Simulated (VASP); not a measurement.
Input of a VASP 6.6.1 run:

The input INCAR:

```
PREC = Accurate
ENCUT = 520
EDIFF = 1E-7
ISMEAR = -1
SIGMA = 0.1
LREAL = F
LASPH = T
NELM = 60
ALGO = Normal
ISIF = 2
LWAVE = F
LCHARG = T
GGA = PS
LELF = T
LVHAR = T
NBANDS = 26
```

The input KPOINTS:

```
regular mesh
0
Gamma
  20 20 6
```

POSCAR

```
Co
1.0
    2.4144563129      0.0000000000      0.0000000000
   -1.2072281565      2.0909805033      0.0000000000
    0.0000000000      0.0000000000      7.8594283610
Co
4
Direct
    1.0000000000      1.0000000000      1.0000000000
    1.0000000000      1.0000000000      0.5000000000
    0.3333333333      0.6666666667      0.2500000000
    0.6666666667      0.3333333333      0.7500000000
```

Potentials or basis: VASP PAW PBE potentials, release 64 (Co).

Run with:

```sh
$ cat potpaw_PBE.64/Co/POTCAR > POTCAR
$ mpirun -np 1 vasp_std > vasp.out
```

(1) Estimate the pressure.

(2) Predict the band gap on the k mesh.

Results:

(1) -1.1 GPa.

(2) zero (bands 18 and 19 overlap by 1.21 eV).

Caveat: the PAW data sets were made with another functional, which shifts forces and pressure a little; the run has no spin polarisation.

Time and hardware: the PBEsol single point behind this (4 atoms in its input) took 3 min (wall time) on one MPI rank of Intel Xeon Platinum 8488C (Sapphire Rapids). The host was shared with other jobs, which can slow a run.
